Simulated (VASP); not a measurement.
InBiO2:

```
In Bi O
1.0
     4.25746    0.00000    0.00000
     0.00000    4.25746    0.00000
     0.00000    0.00000    3.74061
In Bi O
1 1 2
Direct
  0.50000 0.50000 0.00000
  0.00000 0.00000 0.00000
  0.00000 0.50000 0.50000
  0.50000 0.00000 0.50000
```

The cell was generated, and may not be a known phase.

* Program: VASP 6.6.1
* Task: relaxation of cell and atoms
* Functional: PBE
* Potentials or basis: VASP PAW PBE potentials, release 64 (In_d, Bi_d, O)
* Cutoff: 600 eV
* k mesh: 3 × 3 × 4
* Occupations: gaussian, width 0.15 eV
* Spin: no spin polarisation

At the start: pressure -5.9 GPa; volume 16.95 Å³/atom.

Q: Where does the relaxation end?

A: Over 5 steps the energy falls by 180.1 meV/atom and the volume is 15.73 Å³/atom (-7.2 %); space group P4/mmm (No. 123, to 0.1 Å) before and after.

Step by step:
```csv
step,energy change (eV),largest force (eV/Å),pressure (GPa),volume (Å³)
1,0.0000,0.0000,-5.90,67.80
2,-0.6994,0.0000,2.37,61.43
3,-0.7003,0.0000,2.80,61.21
4,-0.7190,0.0000,-0.97,63.41
5,-0.7204,0.0000,-0.22,62.93
```

Final structure:
```cif
data_structure
_symmetry_space_group_name_H-M 'P 1'
_symmetry_Int_Tables_number 1
_cell_length_a 4.3869
_cell_length_b 4.3869
_cell_length_c 3.2700
_cell_angle_alpha 90.000
_cell_angle_beta 90.000
_cell_angle_gamma 90.000
_cell_volume 62.93
loop_
_atom_site_label
_atom_site_type_symbol
_atom_site_fract_x
_atom_site_fract_y
_atom_site_fract_z
_atom_site_occupancy
In1 In 0.50000 0.50000 0.00000 1
Bi1 Bi 0.00000 0.00000 0.00000 1
O1 O 0.00000 0.50000 0.50000 1
O2 O 0.50000 0.00000 0.50000 1
```

Caveat: the k points lie up to 0.48 Å⁻¹ apart in the final cell, too coarse for converged energies and pressures of a metal.

Timing: the PBE cell relaxation behind this (4 atoms in its input) needed 74 s (wall time) on one MPI rank of Intel Xeon (Emerald Rapids). The command was `mpirun -np 1 vasp_std > vasp.out`. The host was shared with other jobs.
